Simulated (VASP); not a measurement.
# GaSb (F-43m) in VASP: elastic constants with PBEsol

Aim: the elastic constants of GaSb with PBEsol.

All numbers are computed with VASP 6.6.1; they aren't measurements. Logs are shortened: lines on timing, memory, paths and dates and some standing lists are left out, and cuts for length are marked.

## (1) The cell of the first run

It takes space group F-43m (No. 216, cubic). The conventional cell has a = 5.834 Å, b = 5.834 Å, c = 5.834 Å, α = 90.00°, β = 90.00°, γ = 90.00°. Ga (site symmetry -43m) has 4 Sb at 2.53 Å within 3.3 Å. Within 3.3 Å of Sb (site symmetry -43m) lie 4 Ga at 2.53 Å.

## (2) Elastic constants, PBEsol

Contents of INCAR:

```
SYSTEM = GaSb
PREC = Accurate
ENCUT = 600
EDIFF = 1E-8
ISMEAR = -1
SIGMA = 0.1
LREAL = .False.
LASPH = .True.
NELM = 60
ALGO = Normal
ISIF = 3
LWAVE = .False.
LCHARG = .False.
GGA = PS
IBRION = 6
NFREE = 2
POTIM = 0.015
NSW = 1
```

Contents of KPOINTS:

```
Automatic mesh
0
Gamma
  14 14 14
  0 0 0
```

Contents of POSCAR:

```
GaSb
1.0
    0.0000000000      2.9171365252      2.9171365252
    2.9171365252      0.0000000000      2.9171365252
    2.9171365252      2.9171365252      0.0000000000
Ga Sb
1 1
Direct
    0.0000000000      0.0000000000      0.0000000000
    0.7500000000      0.7500000000      0.7500000000
```

Potentials or basis: VASP PAW PBE potentials, release 64 (Ga_d, Sb).

The run is started by

```bash
$ cat potpaw_PBE.64/Ga_d/POTCAR potpaw_PBE.64/Sb/POTCAR > POTCAR
$ mpirun -np 1 vasp_std > vasp.out
```

OUTCAR:

```text
SYSTEM = GaSb
   PREC = Accurate
   ENCUT = 600
   EDIFF = 1E-8
   ISMEAR = -1
   LREAL = .False.
   LASPH = .True.
   NELM = 60
   ISIF = 3
   GGA = PS
   IBRION = 6
   NFREE = 2
   POTIM = 0.015
   NSW = 1

 ion  position               nearest neighbor table
   1  0.000  0.000  0.000-   2 2.53   2 2.53   2 2.53   2 2.53
   2  0.750  0.750  0.750-   1 2.53   1 2.53   1 2.53   1 2.53

  LATTYP: Found a face centered cubic cell.
 ALAT       =     5.8342730504

  Lattice vectors:

 A1 = (   0.0000000000,   2.9171365252,   2.9171365252)
 A2 = (   2.9171365252,   0.0000000000,   2.9171365252)
 A3 = (   2.9171365252,   2.9171365252,   0.0000000000)

Analysis of symmetry for initial positions (statically):
=====================================================================
 Subroutine PRICEL returns:
 Original cell was already a primitive cell.

 Routine SETGRP: Setting up the symmetry group for a
 face centered cubic supercell.

 Subroutine GETGRP returns: Found 24 space group operations
 (whereof 24 operations were pure point group operations)
 out of a pool of 48 trial point group operations.

The static configuration has the point symmetry T_d .

Analysis of symmetry for dynamics (positions and initial velocities):
=====================================================================
 Subroutine PRICEL returns:
 Original cell was already a primitive cell.

 Routine SETGRP: Setting up the symmetry group for a
 face centered cubic supercell.

 Subroutine GETGRP returns: Found 24 space group operations
 (whereof 24 operations were pure point group operations)
 out of a pool of 48 trial point group operations.

The dynamic configuration has the point symmetry T_d .

 Subroutine INISYM returns: Found 24 space group operations
 (whereof 24 operations are pure point group operations),
 and found     1 'primitive' translations

----------------------------------------------------------------------------------------

                                     Primitive cell

  volume of cell :      49.6478

  direct lattice vectors                    reciprocal lattice vectors
     0.000000000  2.917136525  2.917136525    -0.171400960  0.171400960  0.171400960
     2.917136525  0.000000000  2.917136525     0.171400960 -0.171400960  0.171400960
     2.917136525  2.917136525  0.000000000     0.171400960  0.171400960 -0.171400960

  length of vectors
     4.125454037  4.125454037  4.125454037     0.296875171  0.296875171  0.296875171

  position of ions in fractional coordinates (direct lattice)
     0.000000000  0.000000000  0.000000000
     0.750000000  0.750000000  0.750000000

  ion indices of the primitive-cell ions
   primitive index   ion index
                 1           1
                 2           2

----------------------------------------------------------------------------------------

 KPOINTS: Automatic mesh

Automatic generation of k-mesh.
 Grid dimensions read from file:
 generate k-points for:   14   14   14

 Generating k-lattice:

  Cartesian coordinates                     Fractional coordinates (reciprocal lattice)
    -0.012242926  0.012242926  0.012242926     0.071428571  0.000000000  0.000000000
     0.012242926 -0.012242926  0.012242926     0.000000000  0.071428571  0.000000000
     0.012242926  0.012242926 -0.012242926     0.000000000  0.000000000  0.071428571

  Length of vectors
     0.021205369  0.021205369  0.021205369

  Shift w.r.t. Gamma in fractional coordinates (k-lattice)
     0.000000000  0.000000000  0.000000000

 Subroutine IBZKPT returns following result:
 ===========================================

 Found    104 irreducible k-points:

 Following reciprocal coordinates:
            Coordinates               Weight
  0.000000  0.000000  0.000000      1.000000
  0.071429  0.000000  0.000000      8.000000
  0.142857  0.000000  0.000000      8.000000
[... 52 lines left out ...]
   NUPDOWN=      -1.0000    fix difference up-down
   EMIN   =  10.00;   EMAX   =-10.00  energy-range for DOS
   EFERMI =   0.00;   METHOD = LEGACY
   ISMEAR =    -1;   SIGMA  =   0.10  broadening in eV -4-tet -1-fermi 0-gaus
   EFERMI_NEDOS =   21; number of points for ismear=-14 and -15
   IALGO  =     38    algorithm
   IMIX   =      4    mixing-type and parameters
     AMIX     =   0.40;   BMIX     =  1.00
     AMIX_MAG =   1.60;   BMIX_MAG =  1.00
  volume/ion in A,a.u.               =      24.82       167.52
  Fermi-wavevector in a.u.,A,eV,Ry     =   1.167344  2.205961 18.540555  1.362692
  Thomas-Fermi vector in A             =   2.303846
   LORBIT       =      0    0 simple, 1 ext, 2 COOP (PROOUT), +10 PAW based schemes
   GGA     = PS    functional components
   LHFCALC =     F    Hartree Fock is set to
   AEXX    =    0.0000 exact exchange contribution
   IVDW    =     0    specifies the selected vdW correction
   LEPSILON=     F    determine dielectric tensor
   LRPA    =     F    only Hartree local field effects (RPA)
 finite differences with symmetry
 non-spin polarized calculation
  energy-cutoff  :      600.00
  volume of cell :       49.65
 maximum number of plane-waves:      1676
 NGX is ok and might be reduce to    36
   NGX = 17   NGY = 17   NGZ = 17

--------------------------------------- Ionic step        1  -------------------------------------------

 number of electron      18.0000003 magnetization

 Free energy of the ion-electron system (eV)
  ---------------------------------------------------
  ext. energy  EPLUGINS =         0.00000000
  ---------------------------------------------------
  free energy    TOTEN  =        -7.94702741 eV

  energy without entropy =       -7.94620362  energy(sigma->0) =       -7.94661551

------------------------ aborting loop because EDIFF is reached ----------------------------------------

  FORCE on cell =-STRESS in cart. coord.  units (eV):
  Direction    XX          YY          ZZ          XY          YZ          ZX
  --------------------------------------------------------------------------------------
  -------------------------------------------------------------------------------------
  Total        3.1458974      3.1458974      3.1458974     -0.0000000      0.0000000     -0.0000000
  in kB      101.5207623    101.5207623    101.5207623     -0.0000000      0.0000000     -0.0000000
  external PRESSURE =     101.5207623 kB  Pullay stress =       0.0000000 kB
[... 89 lines left out ...]
  FREE ENERGIE OF THE ION-ELECTRON SYSTEM (eV)
  ---------------------------------------------------
  free  energy   TOTEN  =        -7.8954738110 eV

  energy  without entropy=       -7.8945382282  energy(sigma->0) =       -7.89500602

[... ionic steps 4 to 14 ...]

--------------------------------------- Ionic step       15  -------------------------------------------

 number of electron      18.0000001 magnetization

------------------------ aborting loop because EDIFF is reached ----------------------------------------
[... 67 lines left out ...]
--------------------------------------- Ionic step       17  -------------------------------------------

 number of electron      18.0000003 magnetization

 Free energy of the ion-electron system (eV)
  ---------------------------------------------------
  ext. energy  EPLUGINS =         0.00000000
  ---------------------------------------------------
  free energy    TOTEN  =        -7.94577132 eV

  energy without entropy =       -7.94493060  energy(sigma->0) =       -7.94535096

 E-fermi :   6.5583     XC(G=0):  -9.9009

 val. band max:        6.3570889765   @ k =   0.0000   0.0000   0.0000
 cond. band min:       6.8667398594   @ k =   0.0000   0.4286   0.4286
 fundamental gap:      0.5096508828
 Fermi energy:         6.5583434918

 k-point     1 :       0.0000    0.0000    0.0000
  band No.  band energies     occupation
      1      -9.0483      2.00000
      2      -9.0459      2.00000
      3      -9.0431      2.00000
      4      -8.9688      2.00000
      5      -8.9687      2.00000
      6      -6.2889      2.00000
      7       6.2556      1.90760
      8       6.3072      1.84992
      9       6.3571      1.76422
     10       7.3645      0.00063
     11       8.9653      0.00000
     12       9.0024      0.00000
     13       9.0412      0.00000
[... 354 lines left out ...]
  band No.  band energies     occupation
      1      -9.0798      2.00000
      2      -9.0328      2.00000
      3      -9.0302      2.00000
      4      -8.9748      2.00000
      5      -8.9668      2.00000
      6      -5.4021      2.00000
      7       2.0501      2.00000
      8       4.4920      2.00000
      9       4.6481      2.00000
     10       8.1911      0.00000
     11       9.4967      0.00000
     12      11.0033      0.00000
     13      11.2476      0.00000

 [... further k-points ...]
[... 5 lines left out ...]
  --------------------------------------------------------------------------------------
  -------------------------------------------------------------------------------------
  Total        3.1455386      3.1492549      3.1492549      0.0000000     -0.1934826      0.0000000
  in kB      101.5091850    101.6291116    101.6291116      0.0000000     -6.2438478      0.0000000
  external PRESSURE =     101.5891361 kB  Pullay stress =       0.0000000 kB
[... 17 lines left out ...]
  FREE ENERGIE OF THE ION-ELECTRON SYSTEM (eV)
  ---------------------------------------------------
  free  energy   TOTEN  =        -7.9457713193 eV

  energy  without entropy=       -7.9449306035  energy(sigma->0) =       -7.94535096

 INTERNAL STRAIN TENSORS FROM STRAINED CELLS
 ============================================

 INTERNAL STRAIN TENSOR FOR ION    1 for displacements in x,y,z  (eV/Angst):
          X           Y           Z          XY          YZ          ZX
  --------------------------------------------------------------------------------
  x     0.00000     0.00000    -0.00000     0.00000   -12.88019     0.00000
  y    -0.00000    -0.00000     0.00000    -0.00000     0.00000   -12.88005
  z    -0.00000     0.00000    -0.00000   -12.88012    -0.00000    -0.00000

 INTERNAL STRAIN TENSORS FROM DISPLACED ATOMS
 ============================================

 INTERNAL STRAIN TENSOR FOR ION    1 for displacements in x,y,z  (eV/Angst):
          X           Y           Z          XY          YZ          ZX
  --------------------------------------------------------------------------------
  x     0.00000     0.00000     0.00000     0.00000   -12.89481     0.00000
  y     0.00000     0.00000     0.00000     0.00000     0.00000   -12.89481
  z     0.00000     0.00000     0.00000   -12.89481     0.00000     0.00000

 INTERNAL STRAIN TENSOR FOR ION    2 for displacements in x,y,z  (eV/Angst):
          X           Y           Z          XY          YZ          ZX
  --------------------------------------------------------------------------------
  x    -0.00000     0.00000     0.00000     0.00000    12.89492     0.00000
  y    -0.00000    -0.00000    -0.00000     0.00000     0.00000    12.89492
  z     0.00000     0.00000    -0.00000    12.89492     0.00000     0.00000

 Eigenvectors and eigenvalues of the dynamical matrix
 ----------------------------------------------------

   1 f  =    7.845211 THz    49.292914 2PiTHz  261.688070 cm-1    32.445171 meV
             X         Y         Z           dx          dy          dz
      0.000000  0.000000  0.000000     0.797434   -0.000000    0.000000
      4.375705  4.375705  4.375705    -0.603406    0.000000    0.000000
[... 21 lines left out ...]
   6 f/i=    0.000337 THz     0.002119 2PiTHz    0.011249 cm-1     0.001395 meV
             X         Y         Z           dx          dy          dz
      0.000000  0.000000  0.000000     0.366458   -0.478323    0.031856
      4.375705  4.375705  4.375705     0.484294   -0.632130    0.042099

--------------------------------------------------------------------------------------------------------

 ELASTIC MODULI CONTR FROM IONIC RELAXATION (kBar)
 Direction    XX          YY          ZZ          XY          YZ          ZX
 --------------------------------------------------------------------------------
 XX          -0.0000     -0.0000      0.0000     -0.0000      0.0000      0.0000
 YY          -0.0000     -0.0000     -0.0000     -0.0000     -0.0000      0.0000
 ZZ           0.0000     -0.0000     -0.0000      0.0000     -0.0000      0.0000
 XY          -0.0000     -0.0000      0.0000   -480.6278     -0.0000      0.0000
 YZ           0.0000     -0.0000     -0.0000     -0.0000   -480.6278     -0.0000
 ZX           0.0000      0.0000      0.0000      0.0000     -0.0000   -480.6278
 --------------------------------------------------------------------------------

 TOTAL ELASTIC MODULI (kBar)
 Direction    XX          YY          ZZ          XY          YZ          ZX
 --------------------------------------------------------------------------------
 XX        1142.2674    714.7864    714.7864      0.0000     -0.0000      0.0000
 YY         714.7864   1142.2674    714.7864     -0.0000      0.0000     -0.0000
 ZZ         714.7864    714.7864   1142.2674      0.0000     -0.0000     -0.0000
 XY           0.0000     -0.0000      0.0000    435.2441     -0.0000      0.0000
 YZ          -0.0000      0.0000     -0.0000     -0.0000    435.2441     -0.0000
 ZX           0.0000     -0.0000     -0.0000      0.0000     -0.0000    435.2441
 --------------------------------------------------------------------------------
```

It took 1.9 h on 1 thread of Intel Xeon 8259CL, shared host; peak memory 1.1 GiB.

What came out:

- Elastic constants C11, C12, C44: 124, 82, 44 GPa
- Voigt bulk modulus: 96 GPa
- Highest phonon frequency at Γ, LO-TO splitting left out: 262 cm⁻¹

Phonon frequencies in cm⁻¹ (negative: imaginary):
```csv
q point,frequencies
"(0.000, 0.000, 0.000)",0 0 0 262 262 262
```

Elastic tensor in Voigt notation (GPa, in the Cartesian axes of the cell as first typed):
```
124  82  82   0   0   0
 82 124  82   0   0   0
 82  82 124   0   0   0
  0   0   0  44   0   0
  0   0   0   0  44   0
  0   0   0   0   0  44
```

Clamped-ion elastic tensor (GPa):
```
124  82  82   0   0   0
 82 124  82   0   0   0
 82  82 124   0   0   0
  0   0   0  92   0   0
  0   0   0   0  92   0
  0   0   0   0   0  92
```

Note on the elastic constants: the cell is under a pressure of 10.2 GPa, the mean of the first three numbers on OUTCAR's first "in kB" line. By convention, VASP's IBRION = 6 tables give the curvature of the energy in logarithmic strain, while the moduli and stability follow from the slopes of stress against strain. In a stressed cell the two differ by the pressure in the nine constants of the upper-left block (C11, C12, …, C33). So 10.2 GPa was added to those nine, and the others, such as C44, are unchanged. That makes C11 124 GPa in place of 114, and the Voigt bulk modulus 96 GPa in place of 86. The table in the OUTCAR excerpt is as VASP printed it.

Caveat: the cell is under stress, which shifts elastic constants; the PAW data sets were made with another functional, which shifts forces and pressure a little; spin-orbit coupling is left out, which moves the levels of the heavy elements.
